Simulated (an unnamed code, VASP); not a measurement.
# One calculation of W2CN4, two programs

```xyz
7
Lattice="-2.1504 2.1504 4.3340 2.1504 -2.1504 4.3340 2.1504 2.1504 -4.3340" Properties=species:S:1:pos:R:3 pbc="T T T"
W     0.0000    0.0000    4.3340
W     2.1504    0.0000    2.1670
C     0.0000    0.0000    0.0000
N     1.3718    1.2011    3.5138
N    -1.2011    1.3718    5.1543
N     0.7785    0.9493   -0.8203
N     1.2011   -1.3718    5.1543
```

Alike in both runs: functional PBE; k mesh 4 × 4 × 4; occupations gaussian, width 0.15 eV; no spin polarisation.

The unnamed code relaxed the structure, and its values are those at the end. VASP's run is a single point on that final structure, the one shown.

```csv
,VASP,unnamed code
version,VASP 6.6.1,unnamed code
potentials or method,"VASP PAW PBE potentials, release 64 (W_sv, C, N)","scalar-relativistic, plane waves, PAW"
plane-wave cutoff (eV),600,420
valence electrons in the cell,52,52
```

```csv
,VASP,unnamed code,unnamed code less VASP
gap on the k mesh at the Fermi level (eV),none,none,-
pressure (GPa),0.7,-0.2,-0.88
rms of the force components (eV/Å),0.031,0.014,-0.0171
```

A gap of «none» marks a metal or a gap that the smearing closes.

The k mesh is coarse, so the values compare programs but aren't converged. Neither program's run includes spin-orbit coupling.

Run times:

- unnamed code: 36 s of wall time on 1 thread of an AMD EPYC 7R43 (Zen 3), started by `dft run input.yaml --threads 1 --pin off --max-ram 2560MiB --backend cpu --events-out ev --progress --plain --runs-dir out`.

Each run was timed once on a host shared with other jobs, which can slow it. The unnamed code's time covers its whole relaxation, of 6 steps. The unnamed code was a development build. These times show the scale of the cost.
